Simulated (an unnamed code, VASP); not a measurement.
## HCl in VASP and in the unnamed code

```
H Cl
1.0
     0.00000    2.60062    2.87438
     2.60062    0.00000    2.87438
     2.60062    2.60062    0.00000
H Cl
1 1
Direct
  0.00000 0.00000 0.00000
  0.50000 0.50000 0.50000
```

Change from the starting cell: strain -0.050 along x and y, +0.050 along z, atoms carried along.

Alike in both runs: task single point; functional LDA; k mesh 16 × 16 × 16; occupations gaussian, width 0.15 eV; no spin polarisation.

|  | VASP | unnamed code |
| --- | --- | --- |
| version | VASP 6.6.1 | unnamed code |
| potentials or method | VASP PAW LDA potentials, release 64 (H, Cl) | scalar-relativistic, plane waves, PAW |
| plane-wave cutoff (eV) | 520 | 420 |
| valence electrons in the cell | 8 | 8 |

The unnamed code gave:

| Item | Value |
| --- | --- |
| gap on the k mesh at the Fermi level (eV) | none |
| pressure (GPa) | -11.8 |
| traceless stress, the component that is largest in VASP (GPa) | 4.53 |

Q: Which values does VASP return?

A: gap on the k mesh at the Fermi level (eV): none; pressure (GPa): -11.8; traceless stress, the component that is largest in VASP (GPa): 4.54.

LDA's correlation is that of Perdew and Zunger in VASP and of Perdew and Wang (1992) in the unnamed code. A gap of «none» marks a metal or a gap that the smearing closes.
